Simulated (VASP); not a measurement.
# CNO (P1) in VASP: a series of runs

Runs on CNO. Level: PBE+D3(BJ). Tasks: single point.

Everything below comes from runs of VASP 6.6.1. Logs are shortened: lines on timing, memory, paths and dates and some standing lists are left out, and cuts for length are marked.

## Step 1: The cell of the first run

The typed cell holds 24 atoms: a = 5.529 Å, b = 5.529 Å, c = 11.500 Å, α = 90.00°, β = 90.00°, γ = 94.80°.

## Step 2: Single point, PBE+D3(BJ)

Input file INCAR:

```
SYSTEM = CNO
ALGO = Normal ; EDIFF = 1E-6
ENCUT = 520 ; GGA = PE
ISIF = 2 ; ISMEAR = -1
IVDW = 12 ; LASPH = .TRUE.
LCHARG = .TRUE. ; LELF = .TRUE.
LREAL = Auto ; LVHAR = .TRUE.
LWAVE = .FALSE. ; NBANDS = 78
NELM = 100 ; PREC = Accurate
SIGMA = 0.05
```

Input file KPOINTS:

```
Automatic mesh
0
Gamma
  4 4 2
  0.5 0.5 0.5
```

Input file POSCAR:

```
CNO
1.0
    0.0000000000     -4.0699426948     -3.7421829690
    0.0000000000      4.0699426948     -3.7421829690
   11.5004647361      0.0000000000      0.0000000000
C N O
8 8 8
Direct
    0.6866375860      0.4289853097      0.8759537315
    0.1830243540      0.9443205767      0.8936881453
    0.8063098775      0.5807519105      0.3923152763
    0.2724235153      0.0596251874      0.3925737006
    0.3278152290      0.5513940526      0.0961600270
    0.8069500384      0.0396574168      0.1081791935
    0.1906615907      0.4225299659      0.6082467240
    0.6997755896      0.9279994418      0.6244804158
    0.0677610411      0.8968788575      0.9846082102
    0.5548434485      0.3737821769      0.9636825341
    0.8548627788      0.6837888713      0.4886148629
    0.3203725065      0.1548856556      0.4889212853
    0.9235184057      0.0918533790      0.0185259470
    0.4489842240      0.6058345897      0.0052685697
    0.1177967752      0.3286407758      0.5120513071
    0.6300630219      0.8019701107      0.5338452959
    0.8102095490      0.4851688545      0.7940998220
    0.2889416341     -0.0058568655      0.8107004555
    0.7733742329      0.4922712578      0.2975580621
    0.2561198271      0.9563660501      0.3011850460
    0.2210586636      0.5043879600      0.1838081372
    0.6857298275      1.0045028662      0.1863042102
    0.2631434311      0.5104152174      0.6946399283
    0.7327510199      0.0526149080      0.7100273934
```

Potentials or basis: VASP PAW PBE potentials, release 64 (C, N, O).

Launch:

```sh
$ cat potpaw_PBE.64/C/POTCAR potpaw_PBE.64/N/POTCAR potpaw_PBE.64/O/POTCAR > POTCAR
$ mpirun -np 1 vasp_std > vasp.out
```

OUTCAR:

```text
SYSTEM = CNO
   EDIFF = 1E-6
   ENCUT = 520
   GGA = PE
   ISIF = 2
   ISMEAR = -1
   IVDW = 12
   LASPH = .TRUE.
   LREAL = Auto
   NELM = 100
   PREC = Accurate
 IVDW          = 12

 ion  position               nearest neighbor table
   1  0.687  0.429  0.876-  17 1.19  10 1.27
   2  0.183  0.944  0.894-  18 1.14   9 1.24
   3  0.806  0.581  0.392-  19 1.20  11 1.26
   4  0.272  0.060  0.393-  20 1.20  12 1.25
   5  0.328  0.551  0.096-  21 1.19  14 1.26
   6  0.807  0.040  0.108-  22 1.13  13 1.24
[... 8 lines left out ...]
  15  0.118  0.329  0.512-   7 1.27  12 1.56
  16  0.630  0.802  0.534-   8 1.29  11 1.54
  17  0.810  0.485  0.794-   1 1.19
  18  0.289  0.994  0.811-   2 1.14
  19  0.773  0.492  0.298-   3 1.20
  20  0.256  0.956  0.301-   4 1.20
  21  0.221  0.504  0.184-   5 1.19
  22  0.686  0.005  0.186-   6 1.13
  23  0.263  0.510  0.695-   7 1.16
  24  0.733  0.053  0.710-   8 1.21

  LATTYP: Found a base centered orthorhombic cell.
 ALAT       =     7.4843659380
 B/A-ratio  =     1.0875851685
 C/A-ratio  =     1.5365984014

  Lattice vectors:

 A1 = (   0.0000000000,  -4.0699426948,  -3.7421829690)
 A2 = (   0.0000000000,   4.0699426948,  -3.7421829690)
 A3 = (  11.5004647361,   0.0000000000,   0.0000000000)

Analysis of symmetry for initial positions (statically):
=====================================================================
 Subroutine PRICEL returns:
 Original cell was already a primitive cell.

 Routine SETGRP: Setting up the symmetry group for a
 base centered orthorhombic supercell.

 Subroutine GETGRP returns: Found  1 space group operations
 (whereof  1 operations were pure point group operations)
 out of a pool of  8 trial point group operations.

The static configuration has the point symmetry C_1 .

Analysis of symmetry for dynamics (positions and initial velocities):
=====================================================================
 Subroutine PRICEL returns:
 Original cell was already a primitive cell.

 Routine SETGRP: Setting up the symmetry group for a
 base centered orthorhombic supercell.

 Subroutine GETGRP returns: Found  1 space group operations
 (whereof  1 operations were pure point group operations)
 out of a pool of  8 trial point group operations.

[... 135 lines left out ...]
   EDIFF  = 0.1E-05   stopping-criterion for ELM
   LREAL  =      T    real-space projection
   EDIFFG = 0.1E-04   stopping-criterion for IOM
   NSW    =      0    number of steps for IOM
   IBRION =     -1    ionic relax: 0-MD 1-quasi-New 2-CG
   NFREE  =      0    steps in history (QN), initial steepest desc. (CG)
   ISIF   =      2    stress and relaxation
   ISYM   =      2    0-nonsym 1-usesym 2-fastsym
   POTIM  = 0.5000    time-step for ionic-motion
   TEBEG  =    0.0;   TEEND  =   0.0 temperature during run
   PSTRESS=    0.0 pullay stress
   NELECT =     120.0000    total number of electrons
   NUPDOWN=      -1.0000    fix difference up-down
   EMIN   =  10.00;   EMAX   =-10.00  energy-range for DOS
   EFERMI =   0.00;   METHOD = LEGACY
   ISMEAR =    -1;   SIGMA  =   0.05  broadening in eV -4-tet -1-fermi 0-gaus
   EFERMI_NEDOS =   21; number of points for ismear=-14 and -15
   IALGO  =     38    algorithm
   IMIX   =      4    mixing-type and parameters
     AMIX     =   0.40;   BMIX     =  1.00
     AMIX_MAG =   1.60;   BMIX_MAG =  1.00
  volume/ion in A,a.u.               =      14.60        98.50
  Fermi-wavevector in a.u.,A,eV,Ry     =   1.145466  2.164618 17.852112  1.312093
  Thomas-Fermi vector in A             =   2.282155
   LORBIT       =      0    0 simple, 1 ext, 2 COOP (PROOUT), +10 PAW based schemes
   GGA     = PE    functional components
   LHFCALC =     F    Hartree Fock is set to
   AEXX    =    0.0000 exact exchange contribution
   IVDW    =    12    specifies the selected vdW correction
   LEPSILON=     F    determine dielectric tensor
   LRPA    =     F    only Hartree local field effects (RPA)
 non-spin polarized calculation
  energy-cutoff  :      520.00
  volume of cell :      350.31
 maximum number of plane-waves:      9447
 NGX is ok and might be reduce to    42
   NGX = 21   NGY = 21   NGZ = 43

 number of electron     120.0000012 magnetization

 Free energy of the ion-electron system (eV)
  ---------------------------------------------------
  ext. energy  EPLUGINS =         0.00000000
  ---------------------------------------------------
  free energy    TOTEN  =      -180.64353434 eV

  energy without entropy =     -180.64353434  energy(sigma->0) =     -180.64353434

 E-fermi :   0.2938     XC(G=0):  -7.8775

 val. band max:       -0.7948341985   @ k =  -0.1250  -0.1250   0.2500
 cond. band min:       1.4385975329   @ k =   0.3750   0.3750   0.2500
 fundamental gap:      2.2334317314
 Fermi energy:         0.2937735984

 k-point     1 :       0.1250    0.1250    0.2500
  band No.  band energies     occupation
      1     -23.9836      2.00000
      2     -23.7936      2.00000
      3     -23.7097      2.00000
      4     -23.1990      2.00000
      5     -23.1425      2.00000
      6     -23.0280      2.00000
[... 1189 lines left out ...]
     71       4.6833      0.00000
     72       4.8458      0.00000
 [bands above 72 left out]

------------------------ aborting loop because EDIFF is reached ----------------------------------------

 Edisp (eV)   -1.89273

 E8    (eV) :    -0.4833

  FORCE on cell =-STRESS in cart. coord.  units (eV):
  Direction    XX          YY          ZZ          XY          YZ          ZX
  --------------------------------------------------------------------------------------
  -------------------------------------------------------------------------------------
  Total      -8.01834     1.65014    -2.46442     1.47489     2.05012     7.50252
  in kB     -36.67215     7.54699   -11.27109     6.74544     9.37630    34.31301
  external pressure =      -13.47 kB  Pullay stress =        0.00 kB

 VOLUME and BASIS-vectors are now :
 -----------------------------------------------------------------------------
  energy-cutoff  :      520.00
  volume of cell :      350.31
      direct lattice vectors                 reciprocal lattice vectors
     0.000000000 -4.069942695 -3.742182969     0.000000000 -0.122851853 -0.133611853
     0.000000000  4.069942695 -3.742182969     0.000000000  0.122851853 -0.133611853
    11.500464736  0.000000000  0.000000000     0.086953008  0.000000000  0.000000000

 POSITION                                       TOTAL-FORCE (eV/Angst)
 -----------------------------------------------------------------------------------
     10.07387     -1.04863     -4.17487         0.167758      0.620345     -0.422352
     10.27783      3.09843     -4.21873         2.795444      1.150177      1.362418
      4.51181     -0.91801     -5.19064        -1.333474      0.217279      0.314379
      4.51478     -0.86608     -1.24259        -1.649281     -1.216228      0.457907
      1.10588      0.90995     -3.29016         0.365034     -0.250647      0.177408
      1.24411     -3.12284     -3.16816        -3.619871     -1.175923     -2.047171
[... 16 lines left out ...]
      7.98868      1.00638     -2.89480         0.482268      0.262655     -0.201157
      8.16564     -2.76812     -2.93898        -2.751508     -1.267464      1.658351
 -----------------------------------------------------------------------------------
    total drift:                                0.033066      0.002433      0.018187

  FREE ENERGIE OF THE ION-ELECTRON SYSTEM (eV)
  ---------------------------------------------------
  free  energy   TOTEN  =      -182.5362678644 eV

  energy  without entropy=     -182.5362678641  energy(sigma->0) =     -182.53626786
```

OSZICAR:

```text
N       E                     dE             d eps       ncg     rms          rms(c)
DAV:   1     0.792867871983E+03    0.79287E+03   -0.61459E+04  2512   0.139E+03
DAV:   2    -0.117809654583E+03   -0.91068E+03   -0.88528E+03  3128   0.332E+02
DAV:   3    -0.190571758163E+03   -0.72762E+02   -0.71961E+02  2872   0.984E+01
DAV:   4    -0.192167099485E+03   -0.15953E+01   -0.15840E+01  3304   0.147E+01
DAV:   5    -0.192203673550E+03   -0.36574E-01   -0.36509E-01  3066   0.219E+00    0.259E+01
DAV:   6    -0.182180835023E+03    0.10023E+02   -0.28474E+01  2968   0.195E+01    0.130E+01
DAV:   7    -0.180910065686E+03    0.12708E+01   -0.21985E+00  3248   0.729E+00    0.697E+00
DAV:   8    -0.180657618001E+03    0.25245E+00   -0.15794E+00  2944   0.492E+00    0.190E+00
DAV:   9    -0.180646338835E+03    0.11279E-01   -0.11523E-01  3024   0.158E+00    0.744E-01
DAV:  10    -0.180642854793E+03    0.34840E-02   -0.40836E-02  2952   0.752E-01    0.226E-01
DAV:  11    -0.180643327801E+03   -0.47301E-03   -0.30393E-03  3152   0.255E-01    0.815E-02
DAV:  12    -0.180643470616E+03   -0.14281E-03   -0.35639E-04  2944   0.106E-01    0.447E-02
DAV:  13    -0.180643540025E+03   -0.69408E-04   -0.13578E-04  3024   0.633E-02    0.127E-02
DAV:  14    -0.180643539827E+03    0.19757E-06   -0.32229E-05  3072   0.288E-02    0.725E-03
DAV:  15    -0.180643536801E+03    0.30255E-05   -0.43117E-06  2840   0.148E-02    0.368E-03
DAV:  16    -0.180643535132E+03    0.16696E-05   -0.17354E-06  1968   0.106E-02    0.230E-03
DAV:  17    -0.180643534339E+03    0.79335E-06   -0.16123E-06  1952   0.873E-03
   1 F= -.18253627E+03 E0= -.18253627E+03  d E =-.377757E-09
```

stdout:

```text
POSCAR found type information on POSCAR C N O
 POSCAR found :  3 types and      24 ions
 scaLAPACK will be used
 LDA part: xc-table for (Slater+PW92), standard interpolation
 POSCAR, INCAR and KPOINTS ok, starting setup
 FFT: planning ... GRIDC
 FFT: planning ... GRID_SOFT
 FFT: planning ... GRID
 WAVECAR not read
 entering main loop
```

Wall time 11 min (1 thread of Intel Xeon Platinum 8259CL at 2.50GHz (Skylake/Cascade Lake), shared host); peak memory 0.54 GiB.

What came out:

| Property | Result |
| --- | --- |
| Free energy | -182.5363 eV |
| Pressure | -1.3 GPa |
| Largest force | 5.022 eV/Å |
| Band gap on the k mesh | 2.23 eV (least direct gap 2.24 eV) |
| Dispersion energy per atom | -0.079 eV |

Forces in eV/Å, atoms in the order of the input:
```
C    0.168  0.620 -0.422
C    2.795  1.150  1.362
C   -1.333  0.217  0.314
C   -1.649 -1.216  0.458
C    0.365 -0.251  0.177
C   -3.620 -1.176 -2.047
C   -1.427 -0.127  0.572
C    0.223  0.676  0.251
N   -0.202  0.297 -0.231
N   -1.126  0.809 -1.460
N   -0.806  1.434  1.257
N   -0.571  1.540  0.567
N   -0.161 -0.980 -0.016
N    0.708 -0.948  1.292
N    1.315 -1.509 -0.830
N    1.941 -1.282 -2.418
O    1.387  0.243  0.975
O   -2.969 -1.055 -1.385
O    2.562  0.258 -0.901
O    1.831  0.802 -0.555
O   -1.292 -0.105 -0.781
O    4.129  1.608  2.364
O    0.482  0.263 -0.201
O   -2.752 -1.267  1.658
```

Caveat: the atoms stand as in a frame of molecular dynamics; a shifted mesh leaves out Γ, where band edges can lie; forces of over 1 eV/Å act on the atoms, so gaps and moduli don't describe the material at rest. A k mesh can miss the band edges.

## Step 3: Single point, PBE+D3(BJ)

Input file INCAR:

```
SYSTEM = CNO
ALGO     = Normal         ! electronic algorithm
EDIFF    = 1E-6           ! SCF threshold, eV
ENCUT    = 520            ! plane-wave cutoff, eV
GGA      = PE             ! functional
ISIF     = 2              ! what is computed and relaxed
ISMEAR   = -1             ! smearing method
IVDW     = 12             ! dispersion correction
LASPH    = .True.         ! aspherical terms in the spheres
LCHARG   = .True.         ! write CHGCAR
LELF     = .True.         ! ELF
LREAL    = Auto         
LVHAR    = .True.       
LWAVE    = .False.        ! write WAVECAR
NBANDS   = 78             ! bands
NELM     = 60             ! most SCF steps
PREC     = Accurate       ! precision mode
SIGMA    = 0.05           ! smearing width, eV
```

KPOINTS is that of step 2.

Input file POSCAR:

```
CNO
1.0
    0.0000000000     -4.0699426948     -3.7421829690
    0.0000000000      4.0699426948     -3.7421829690
   11.5004647361      0.0000000000      0.0000000000
C N O
8 8 8
Direct
    0.6731165301      0.4328320658      0.8937547513
    0.1965980450      0.9350649536      0.9020508508
    0.8120206958      0.5735320799      0.4007770213
    0.3098132043      0.0619529577      0.3988842282
    0.3199580889      0.5631497194      0.0933037077
    0.8044210986      0.0670360234      0.1022195213
    0.1829446243      0.4316680280      0.6021764476
    0.6910933569      0.9218830929      0.6066960040
    0.0937249215      0.8524746709      0.9919621739
    0.5900614392      0.3633366254      0.9905039719
    0.8764129591      0.6626261653      0.4963398550
    0.3796325681      0.1466816224      0.4957637914
    0.8955394932      0.1440203124      0.0088739892
    0.4137344162      0.6347065693     -0.0022757341
    0.1011253867      0.3543975031      0.5062356290
    0.6026854740      0.8335363902      0.5139369700
    0.7601305255      0.5057185896      0.8083851578
    0.2730374915      0.0113473205      0.8149445449
    0.7461283130      0.4957812992      0.3091944614
    0.2411865933      0.9758519742      0.3121932098
    0.2414483213      0.4893756450      0.1817470031
    0.7339366869      0.9853517747      0.1905132575
    0.2643977835      0.5095034458      0.6908279085
    0.7614894062      0.0256679894      0.6918943002
```

Potentials or basis: VASP PAW PBE potentials, release 64 (C, N, O).

Launch:

```sh
$ cat potpaw_PBE.64/C/POTCAR potpaw_PBE.64/N/POTCAR potpaw_PBE.64/O/POTCAR > POTCAR
$ mpirun -np 1 vasp_std > vasp.out
```

Run time: 11 min. Hardware: 1 thread of Intel Xeon Platinum 8259CL at 2.50GHz (Skylake/Cascade Lake), shared host; peak memory 0.53 GiB.

The run converged. Its results:

```yaml
Free_energy: -179.4959 eV
Pressure: 0.6 GPa
Largest_force: 2.126 eV/Å
Band_gap_on_the_k_mesh: 0.47 eV (least direct gap 0.55 eV)
Dispersion_energy_per_atom: -0.080 eV
```

Forces on the atoms (eV/Å):
```
C    1.266 -0.103  0.193
C    1.188  0.595  1.035
C   -1.797  0.215  0.964
C    1.854  0.423 -0.642
C   -0.474 -0.079 -0.182
C   -0.250 -0.793 -0.156
C    0.515 -0.215 -0.648
C    1.141  0.861 -1.060
N    0.705  1.187  0.085
N    0.132  1.253  0.253
N    0.595  1.220 -0.105
N   -0.127  1.246 -0.017
N   -0.734 -1.138 -0.214
N    0.654 -1.043  0.348
N    0.019 -1.516  0.007
N    0.023 -1.636 -0.148
O   -1.714 -0.162 -0.731
O   -1.760 -0.235 -1.168
O    1.087 -0.168 -0.546
O   -1.654 -0.198  0.748
O    0.255  0.173  0.061
O    0.752  0.369  0.443
O   -0.621  0.158  0.565
O   -1.054 -0.413  0.913
```

Stress tensor (GPa, compression positive):
```
 2.14  0.16  1.71
 0.16 -0.69  0.04
 1.71  0.04  0.43
```

Levels at points of the mesh, in eV from the valence-band top:
| k point | band 56 | band 57 | band 58 | band 59 | band 60 | band 61 | band 62 | band 63 | band 64 | band 65 |
| --- | --- | --- | --- | --- | --- | --- | --- | --- | --- | --- |
| (0.12, 0.12, 0.25) | -1.39 | -0.35 | -0.23 | -0.13 | 0.00 | 0.55 | 0.66 | 2.07 | 2.32 | 5.33 |

Caveat: the atoms stand as in a frame of molecular dynamics; semilocal functionals underestimate gaps, and a narrow one can read as zero; a shifted mesh leaves out Γ, where band edges can lie; forces of over 1 eV/Å act on the atoms, so gaps and moduli don't describe the material at rest. A k mesh can miss the band edges.
